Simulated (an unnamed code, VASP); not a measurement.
## Two plane-wave programs on GaN

```
CELL_PARAMETERS angstrom
0.14783 2.25350 2.25350
2.25350 0.14783 2.25350
2.40133 2.40133 0.00000
ATOMIC_POSITIONS crystal
Ga 0.00000 0.00000 0.00000
N 0.75000 0.75000 0.75000
```

Change from the starting cell: strain +0.1312 x Voigt [0, 0, 0, 0, 0, 1], atoms carried along.

Alike in both runs: task single point; functional PBEsol; k mesh 10 × 10 × 10; occupations gaussian, width 0.05 eV; no spin polarisation.

|  | VASP | unnamed code |
| --- | --- | --- |
| version | VASP 6.6.1 | unnamed code |
| potentials or method | VASP PAW PBE potentials, release 64 (Ga_d, N), cutoff 520 eV | scalar-relativistic, plane waves, PAW |
| valence electrons in the cell | 18 | 18 |

|  | VASP | unnamed code | unnamed code less VASP |
| --- | --- | --- | --- |
| gap on the k mesh at the Fermi level (eV) | 1.10 | 1.09 | -0.011 |
| least direct gap on the mesh (eV) | 1.10 | 1.09 | -0.011 |
| pressure (GPa) | 3.1 | 3.3 | +0.22 |
| traceless stress, the component that is largest in VASP (GPa) | -25.24 | -25.27 | -0.037 |
| rms of the force components (eV/Å) | 0.641 | 0.658 | +0.0173 |

VASP's potentials were made for PBE, not for PBEsol. Atom by atom the forces differ by 0.017 eV/Å (rms over components). With one functional, cell and mesh, what is left measures potentials, basis and numerics.
